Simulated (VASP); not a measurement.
# H2 in VASP: a series of runs

Runs on H2. Level: r2SCAN. Tasks: single point, relaxation of the atoms.

Program: VASP 6.6.1. These are calculated values, not measurements. Logs are shortened: lines on timing, memory, paths and dates and some standing lists are left out, and cuts for length are marked.

### 1 The cell of the first run

The cell holds a molecule in a box, 2 atoms: a = 9.000 Å, b = 9.500 Å, c = 10.000 Å, α = 90.00°, β = 90.00°, γ = 90.00°.

### 2 Single point, r2SCAN

File POSCAR:

```
H
1.0
    9.0000000000      0.0000000000      0.0000000000
    0.0000000000      9.5000000000      0.0000000000
    0.0000000000      0.0000000000     10.0000000000
H
2
Direct
    0.5000000000      0.5000000000      0.4629264948
    0.5000000000      0.5000000000      0.5370735052
```

File INCAR.step1:

```
ALGO = Normal ; EDIFF = 1E-4
ENCUT = 520 ; GGA = PE
ISMEAR = -1 ; LASPH = T
LCHARG = F ; LREAL = F
LWAVE = T ; NBANDS = 8
NELM = 100 ; PREC = Accurate
SIGMA = 0.05
```

File INCAR.step2:

```
ALGO = Normal ; EDIFF = 1E-6
ENCUT = 520 ; ISIF = 2
ISMEAR = -1 ; ISTART = 1
LASPH = T ; LCHARG = F
LMIXTAU = T ; LREAL = F
LWAVE = F ; METAGGA = R2SCAN
NBANDS = 8 ; NELM = 100
PREC = Accurate ; SIGMA = 0.05
```

File KPOINTS:

```
k-points
0
Gamma
  1 1 1
```

Potentials or basis: VASP PAW PBE potentials, release 64 (H).

The run is started by

```sh
$ cat potpaw_PBE.64/H/POTCAR > POTCAR
$ cp INCAR.step1 INCAR
$ mpirun -np 1 vasp_gam > vasp.out
$ cp INCAR.step2 INCAR
$ mpirun -np 1 vasp_gam > vasp.out
```

OUTCAR:

```text
EDIFF = 1E-6
   ENCUT = 520
   ISIF = 2
   ISMEAR = -1
   ISTART = 1
   LASPH = T
   LREAL = F
   METAGGA = R2SCAN
   NELM = 100
   PREC = Accurate

 ion  position               nearest neighbor table
   1  0.500  0.500  0.463-   2 0.74
   2  0.500  0.500  0.537-   1 0.74

  LATTYP: Found a simple orthorhombic cell.
 ALAT       =     9.0000000000
 B/A-ratio  =     1.0555555556
 C/A-ratio  =     1.1111111111

  Lattice vectors:

 A1 = (   9.0000000000,   0.0000000000,   0.0000000000)
 A2 = (   0.0000000000,   9.5000000000,   0.0000000000)
 A3 = (   0.0000000000,   0.0000000000,  10.0000000000)

Analysis of symmetry for initial positions (statically):
=====================================================================
 Subroutine PRICEL returns:
 Original cell was already a primitive cell.

 Routine SETGRP: Setting up the symmetry group for a
 simple orthorhombic supercell.

 Subroutine GETGRP returns: Found  8 space group operations
 (whereof  8 operations were pure point group operations)
 out of a pool of  8 trial point group operations.

The static configuration has the point symmetry D_2h.

Analysis of symmetry for dynamics (positions and initial velocities):
=====================================================================
 Subroutine PRICEL returns:
 Original cell was already a primitive cell.

 Routine SETGRP: Setting up the symmetry group for a
 simple orthorhombic supercell.

 Subroutine GETGRP returns: Found  8 space group operations
 (whereof  8 operations were pure point group operations)
 out of a pool of  8 trial point group operations.

The dynamic configuration has the point symmetry D_2h.

 Subroutine INISYM returns: Found  8 space group operations
 (whereof  8 operations are pure point group operations),
 and found     1 'primitive' translations

----------------------------------------------------------------------------------------

                                     Primitive cell

  volume of cell :     855.0000

  direct lattice vectors                    reciprocal lattice vectors
     9.000000000  0.000000000  0.000000000     0.111111111  0.000000000  0.000000000
     0.000000000  9.500000000  0.000000000     0.000000000  0.105263158  0.000000000
     0.000000000  0.000000000 10.000000000     0.000000000  0.000000000  0.100000000
[... 53 lines left out ...]
   ICHARG =      0    charge: 1-file 2-atom 10-const
   ISPIN  =      1    spin polarized calculation?
   LNONCOLLINEAR =      F non collinear calculations
   LSORBIT =      F    spin-orbit coupling
   LASPH  =      T    aspherical Exc in radial PAW
   ENCUT  =  520.0 eV  38.22 Ry    6.18 a.u.  16.73 17.66 18.59*2*pi/ulx,y,z
   NELM   =    100;   NELMIN=  2; NELMDL=  0     # of ELM steps
   EDIFF  = 0.1E-05   stopping-criterion for ELM
   LREAL  =      F    real-space projection
   EDIFFG = 0.1E-04   stopping-criterion for IOM
   NSW    =      0    number of steps for IOM
   IBRION =     -1    ionic relax: 0-MD 1-quasi-New 2-CG
   NFREE  =      0    steps in history (QN), initial steepest desc. (CG)
   ISIF   =      2    stress and relaxation
   ISYM   =      2    0-nonsym 1-usesym 2-fastsym
   POTIM  = 0.5000    time-step for ionic-motion
   TEBEG  =    0.0;   TEEND  =   0.0 temperature during run
   PSTRESS=    0.0 pullay stress
   NELECT =       2.0000    total number of electrons
   NUPDOWN=      -1.0000    fix difference up-down
   EMIN   =  10.00;   EMAX   =-10.00  energy-range for DOS
   EFERMI =   0.00;   METHOD = LEGACY
   ISMEAR =    -1;   SIGMA  =   0.05  broadening in eV -4-tet -1-fermi 0-gaus
   EFERMI_NEDOS =   21; number of points for ismear=-14 and -15
   IALGO  =     38    algorithm
   IMIX   =      4    mixing-type and parameters
     AMIX     =   0.40;   BMIX     =  1.00
     AMIX_MAG =   1.60;   BMIX_MAG =  1.00
  volume/ion in A,a.u.               =     427.50      2884.91
  Fermi-wavevector in a.u.,A,eV,Ry     =   0.217318  0.410672  0.642565  0.047227
  Thomas-Fermi vector in A             =   0.994036
   LORBIT       =      0    0 simple, 1 ext, 2 COOP (PROOUT), +10 PAW based schemes
   METAGGA = R2SCAN    functional components
   LHFCALC =     F    Hartree Fock is set to
   AEXX    =    0.0000 exact exchange contribution
   IVDW    =     0    specifies the selected vdW correction
   LEPSILON=     F    determine dielectric tensor
   LRPA    =     F    only Hartree local field effects (RPA)
 non-spin polarized calculation
  energy-cutoff  :      520.00
  volume of cell :      855.00
 maximum number of plane-waves:     11510
 NGX is ok and might be reduce to    70

 number of electron       2.0000001 magnetization

 Free energy of the ion-electron system (eV)
  ---------------------------------------------------
  ext. energy  EPLUGINS =         0.00000000
  ---------------------------------------------------
  free energy    TOTEN  =        -6.90896940 eV

  energy without entropy =       -6.90896940  energy(sigma->0) =       -6.90896940

 E-fermi :  -9.5785     XC(G=0):  -0.2840

 val. band max:      -10.8077494745   @ k =   0.0000   0.0000   0.0000
 cond. band min:      -0.0459806588   @ k =   0.0000   0.0000   0.0000
 fundamental gap:     10.7617688157
 Fermi energy:        -9.5784898673

 k-point     1 :       0.0000    0.0000    0.0000
  band No.  band energies     occupation
      1     -10.8077      2.00000
      2      -0.0460      0.00000
      3       1.0170      0.00000
      4       1.4781      0.00000
      5       1.4935      0.00000
      6       1.6792      0.00000
      7       1.6961      0.00000
      8       1.9087      0.00000

------------------------ aborting loop because EDIFF is reached ----------------------------------------

  FORCE on cell =-STRESS in cart. coord.  units (eV):
  Direction    XX          YY          ZZ          XY          YZ          ZX
  --------------------------------------------------------------------------------------
  -------------------------------------------------------------------------------------
  Total        0.0018669      0.0025914     -0.0221248     -0.0000000      0.0000000      0.0000000
  in kB        0.0034983      0.0048559     -0.0414595     -0.0000000      0.0000000      0.0000000
  external PRESSURE =      -0.0110351 kB  Pullay stress =       0.0000000 kB

 VOLUME and BASIS-vectors are now :
 -----------------------------------------------------------------------------
  energy-cutoff  :      520.00
  volume of cell :      855.00
      direct lattice vectors                 reciprocal lattice vectors
     9.000000000  0.000000000  0.000000000     0.111111111  0.000000000  0.000000000
     0.000000000  9.500000000  0.000000000     0.000000000  0.105263158  0.000000000
     0.000000000  0.000000000 10.000000000     0.000000000  0.000000000  0.100000000

 POSITION                                       TOTAL-FORCE (eV/Angst)
 -----------------------------------------------------------------------------------
      4.50000      4.75000      4.62926         0.000000      0.000000      0.013984
      4.50000      4.75000      5.37074         0.000000      0.000000     -0.013984
 -----------------------------------------------------------------------------------
    total drift:                                0.000000      0.000000      0.000000

  FREE ENERGIE OF THE ION-ELECTRON SYSTEM (eV)
  ---------------------------------------------------
  free  energy   TOTEN  =        -6.9089693952 eV

  energy  without entropy=       -6.9089693952  energy(sigma->0) =       -6.90896940
```

OUTCAR.step1:

```text
EDIFF = 1E-4
   ENCUT = 520
   GGA = PE
   ISMEAR = -1
   LASPH = T
   LREAL = F
[... 206 lines left out ...]
 -----------------------------------------------------------------------------------
      4.50000      4.75000      4.62926         0.000000      0.000000     -0.299661
      4.50000      4.75000      5.37074         0.000000      0.000000      0.299661
 -----------------------------------------------------------------------------------
    total drift:                                0.000000      0.000000      0.000000

  FREE ENERGIE OF THE ION-ELECTRON SYSTEM (eV)
  ---------------------------------------------------
  free  energy   TOTEN  =        -6.7711291106 eV

  energy  without entropy=       -6.7711291105  energy(sigma->0) =       -6.77112911
```

OSZICAR.step1:

```text
N       E                     dE             d eps       ncg     rms          rms(c)
DAV:   1     0.296938382366E+00    0.29694E+00   -0.47107E+02    16   0.117E+02
DAV:   2    -0.710706660750E+01   -0.74040E+01   -0.74040E+01    16   0.322E+01
DAV:   3    -0.747373509660E+01   -0.36667E+00   -0.36667E+00    24   0.884E+00
DAV:   4    -0.747390245545E+01   -0.16736E-03   -0.16736E-03    16   0.219E-01
DAV:   5    -0.747390329168E+01   -0.83623E-06   -0.83623E-06    16   0.199E-02    0.454E+00
DAV:   6    -0.701832306245E+01    0.45558E+00   -0.22939E-01    16   0.137E+00    0.248E+00
DAV:   7    -0.676694211744E+01    0.25138E+00   -0.55381E-01    16   0.216E+00    0.307E-01
DAV:   8    -0.677037242308E+01   -0.34303E-02   -0.69871E-03    16   0.226E-01    0.259E-01
DAV:   9    -0.676585076225E+01    0.45217E-02   -0.57078E-03    16   0.211E-01    0.444E-02
DAV:  10    -0.676865362302E+01   -0.28029E-02   -0.11855E-03    16   0.881E-02    0.361E-02
DAV:  11    -0.676893154211E+01   -0.27792E-03   -0.89521E-06    24   0.154E-02    0.210E-02
DAV:  12    -0.677084691235E+01   -0.19154E-02   -0.49806E-04    16   0.631E-02    0.113E-02
DAV:  13    -0.677103075915E+01   -0.18385E-03   -0.14805E-05    16   0.108E-02    0.782E-03
DAV:  14    -0.677112911063E+01   -0.98351E-04   -0.78276E-06    16   0.808E-03
   1 F= -.67711291E+01 E0= -.67711291E+01  d E =-.827323E-10
```

It took 2.5 min on 1 thread of Intel Xeon 6975P-C (Granite Rapids), shared host; peak memory 0.87 GiB.

Results:

* Free energy: -6.9090 eV
* Largest force: 0.014 eV/Å
* Gap between the frontier levels: 10.76 eV

Forces on the atoms (eV/Å):
```
H    0.000  0.000  0.014
H    0.000  0.000 -0.014
```

Caveat: the PAW data sets were made with another functional, which shifts forces and pressure a little.

### 3 Relaxation of the atoms, r2SCAN

File POSCAR:

```
H
1.0
    9.0000000000      0.0000000000      0.0000000000
    0.0000000000      9.5000000000      0.0000000000
    0.0000000000      0.0000000000     10.0000000000
H
2
Direct
    0.5000000000      0.5000000000      0.4625000000
    0.5000000000      0.5000000000      0.5375000000
```

File INCAR.step1:

```
SYSTEM = H
ALGO = Normal ; EDIFF = 1E-4
ENCUT = 520 ; GGA = PE
ISMEAR = -1 ; LASPH = .TRUE.
LCHARG = .FALSE. ; LREAL = .FALSE.
LWAVE = .TRUE. ; NELM = 100
PREC = Accurate ; SIGMA = 0.05
```

File INCAR.step2:

```
SYSTEM = H
ALGO = Normal ; EDIFF = 1E-7
EDIFFG = -0.03 ; ENCUT = 520
IBRION = 2 ; ISIF = 2
ISMEAR = -1 ; ISTART = 1
LASPH = .TRUE. ; LCHARG = .FALSE.
LMIXTAU = .TRUE. ; LREAL = .FALSE.
LWAVE = .FALSE. ; METAGGA = R2SCAN
NELM = 100 ; NSW = 80
PREC = Accurate ; SIGMA = 0.05
```

File KPOINTS:

```
k-points
0
G
  1 1 1
  0 0 0
```

Potentials or basis: VASP PAW PBE potentials, release 64 (H).

The run is started by

```sh
$ cat potpaw_PBE.64/H/POTCAR > POTCAR
$ cp INCAR.step1 INCAR
$ mpirun -np 1 vasp_gam > vasp.out
$ cp INCAR.step2 INCAR
$ mpirun -np 1 vasp_gam > vasp.out
```

OUTCAR:

```text
SYSTEM = H
   EDIFF = 1E-7
   EDIFFG = -0.03
   ENCUT = 520
   IBRION = 2
   ISIF = 2
   ISMEAR = -1
   ISTART = 1
   LASPH = .TRUE.
   LREAL = .FALSE.
   METAGGA = R2SCAN
   NELM = 100
   NSW = 80
   PREC = Accurate

 ion  position               nearest neighbor table
   1  0.500  0.500  0.462-   2 0.75
   2  0.500  0.500  0.538-   1 0.75

  LATTYP: Found a simple orthorhombic cell.
 ALAT       =     9.0000000000
 B/A-ratio  =     1.0555555556
 C/A-ratio  =     1.1111111111

  Lattice vectors:

 A1 = (   9.0000000000,   0.0000000000,   0.0000000000)
 A2 = (   0.0000000000,   9.5000000000,   0.0000000000)
 A3 = (   0.0000000000,   0.0000000000,  10.0000000000)

Analysis of symmetry for initial positions (statically):
=====================================================================
 Subroutine PRICEL returns:
 Original cell was already a primitive cell.

 Routine SETGRP: Setting up the symmetry group for a
 simple orthorhombic supercell.

 Subroutine GETGRP returns: Found  8 space group operations
 (whereof  8 operations were pure point group operations)
 out of a pool of  8 trial point group operations.

The static configuration has the point symmetry D_2h.

Analysis of symmetry for dynamics (positions and initial velocities):
=====================================================================
 Subroutine PRICEL returns:
 Original cell was already a primitive cell.

 Routine SETGRP: Setting up the symmetry group for a
 simple orthorhombic supercell.

 Subroutine GETGRP returns: Found  8 space group operations
 (whereof  8 operations were pure point group operations)
 out of a pool of  8 trial point group operations.

The dynamic configuration has the point symmetry D_2h.

 Subroutine INISYM returns: Found  8 space group operations
 (whereof  8 operations are pure point group operations),
 and found     1 'primitive' translations

[... 75 lines left out ...]
   NFREE  =      1    steps in history (QN), initial steepest desc. (CG)
   ISIF   =      2    stress and relaxation
   ISYM   =      2    0-nonsym 1-usesym 2-fastsym
   POTIM  = 0.5000    time-step for ionic-motion
   TEBEG  =    0.0;   TEEND  =   0.0 temperature during run
   PSTRESS=    0.0 pullay stress
   NELECT =       2.0000    total number of electrons
   NUPDOWN=      -1.0000    fix difference up-down
   EMIN   =  10.00;   EMAX   =-10.00  energy-range for DOS
   EFERMI =   0.00;   METHOD = LEGACY
   ISMEAR =    -1;   SIGMA  =   0.05  broadening in eV -4-tet -1-fermi 0-gaus
   EFERMI_NEDOS =   21; number of points for ismear=-14 and -15
   IALGO  =     38    algorithm
   IMIX   =      4    mixing-type and parameters
     AMIX     =   0.40;   BMIX     =  1.00
     AMIX_MAG =   1.60;   BMIX_MAG =  1.00
  volume/ion in A,a.u.               =     427.50      2884.91
  Fermi-wavevector in a.u.,A,eV,Ry     =   0.217318  0.410672  0.642565  0.047227
  Thomas-Fermi vector in A             =   0.994036
   LORBIT       =      0    0 simple, 1 ext, 2 COOP (PROOUT), +10 PAW based schemes
   METAGGA = R2SCAN    functional components
   LHFCALC =     F    Hartree Fock is set to
   AEXX    =    0.0000 exact exchange contribution
   IVDW    =     0    specifies the selected vdW correction
   LEPSILON=     F    determine dielectric tensor
   LRPA    =     F    only Hartree local field effects (RPA)
 conjugate gradient relaxation of ions
 non-spin polarized calculation
  energy-cutoff  :      520.00
  volume of cell :      855.00
 maximum number of plane-waves:     11510
 NGX is ok and might be reduce to    70

--------------------------------------- Ionic step        1  -------------------------------------------

 number of electron       2.0000001 magnetization

 Free energy of the ion-electron system (eV)
  ---------------------------------------------------
  ext. energy  EPLUGINS =         0.00000000
  ---------------------------------------------------
  free energy    TOTEN  =        -6.90842317 eV

  energy without entropy =       -6.90842317  energy(sigma->0) =       -6.90842317

------------------------ aborting loop because EDIFF is reached ----------------------------------------

  FORCE on cell =-STRESS in cart. coord.  units (eV):
  Direction    XX          YY          ZZ          XY          YZ          ZX
  --------------------------------------------------------------------------------------
  -------------------------------------------------------------------------------------
  Total       -0.0288861     -0.0279875     -0.2624980      0.0000000      0.0000000      0.0000000
  in kB       -0.0541294     -0.0524455     -0.4918927      0.0000000      0.0000000      0.0000000
  external PRESSURE =      -0.1994892 kB  Pullay stress =       0.0000000 kB
[... 59 lines left out ...]
--------------------------------------- Ionic step        3  -------------------------------------------

 number of electron       2.0000001 magnetization

 Free energy of the ion-electron system (eV)
  ---------------------------------------------------
  ext. energy  EPLUGINS =         0.00000000
  ---------------------------------------------------
  free energy    TOTEN  =        -6.90973758 eV

  energy without entropy =       -6.90973758  energy(sigma->0) =       -6.90973758

 E-fermi :  -9.5931     XC(G=0):   0.1960

 val. band max:      -10.7805821483   @ k =   0.0000   0.0000   0.0000
 cond. band min:       0.3318706399   @ k =   0.0000   0.0000   0.0000
 fundamental gap:     11.1124527882
 Fermi energy:        -9.5931136523

 k-point     1 :       0.0000    0.0000    0.0000
  band No.  band energies     occupation
      1     -10.7806      2.00000
      2       0.3319      0.00000
      3       1.4742      0.00000
      4       1.7542      0.00000
      5       1.9879      0.00000
[... 27 lines left out ...]
  FREE ENERGIE OF THE ION-ELECTRON SYSTEM (eV)
  ---------------------------------------------------
  free  energy   TOTEN  =        -6.9097375804 eV

  energy  without entropy=       -6.9097375803  energy(sigma->0) =       -6.90973758

 reached required accuracy - stopping structural energy minimisation
```

OSZICAR.step1:

```text
N       E                     dE             d eps       ncg     rms          rms(c)
DAV:   1     0.230876202861E+01    0.23088E+01   -0.44917E+02    10   0.188E+02
DAV:   2    -0.685633979452E+01   -0.91651E+01   -0.91651E+01    10   0.502E+01
DAV:   3    -0.745549349050E+01   -0.59915E+00   -0.59915E+00    20   0.181E+01
DAV:   4    -0.745588374765E+01   -0.39026E-03   -0.39026E-03    10   0.623E-01
DAV:   5    -0.745588476365E+01   -0.10160E-05   -0.10160E-05    10   0.327E-02    0.447E+00
DAV:   6    -0.701314933848E+01    0.44274E+00   -0.22265E-01    10   0.216E+00    0.244E+00
DAV:   7    -0.676813859589E+01    0.24501E+00   -0.53921E-01    10   0.341E+00    0.303E-01
DAV:   8    -0.677157676199E+01   -0.34382E-02   -0.74240E-03    10   0.363E-01    0.257E-01
DAV:   9    -0.676711703864E+01    0.44597E-02   -0.55671E-03    10   0.335E-01    0.447E-02
DAV:  10    -0.676998122208E+01   -0.28642E-02   -0.11675E-03    10   0.138E-01    0.327E-02
DAV:  11    -0.677024882939E+01   -0.26761E-03   -0.12356E-05    15   0.258E-02    0.211E-02
DAV:  12    -0.677210271437E+01   -0.18539E-02   -0.47956E-04    10   0.991E-02    0.110E-02
DAV:  13    -0.677230302737E+01   -0.20031E-03   -0.21954E-05    10   0.204E-02    0.880E-03
DAV:  14    -0.677237803768E+01   -0.75010E-04   -0.55028E-06    10   0.107E-02
   1 F= -.67723780E+01 E0= -.67723780E+01  d E =-.112328E-09
```

Wall time 11 min (1 thread of Intel Xeon 6975P-C (Granite Rapids), shared host); peak memory 0.96 GiB.

What came out:

```yaml
Free_energy: -6.9097 eV
Energy_gained_by_relaxing: 0.7 meV/atom
Ionic_steps: 3
Gap_between_the_frontier_levels: 11.11 eV
```

Step by step:
```
step  energy change (eV)  largest force (eV/Å)  pressure (GPa)
   1              0.0000                0.3032           -0.02
   2              0.0068                0.8041            0.03
   3             -0.0013                0.0004           -0.01
```

Final structure:
```xyz
2
Lattice="9.0000 0.0000 0.0000 0.0000 9.5000 0.0000 0.0000 0.0000 10.0000" Properties=species:S:1:pos:R:3 pbc="T T T"
H     4.5000    4.7500    4.6293
H     4.5000    4.7500    5.3707
```

Caveat: the PAW data sets were made with another functional, which shifts forces and pressure a little.
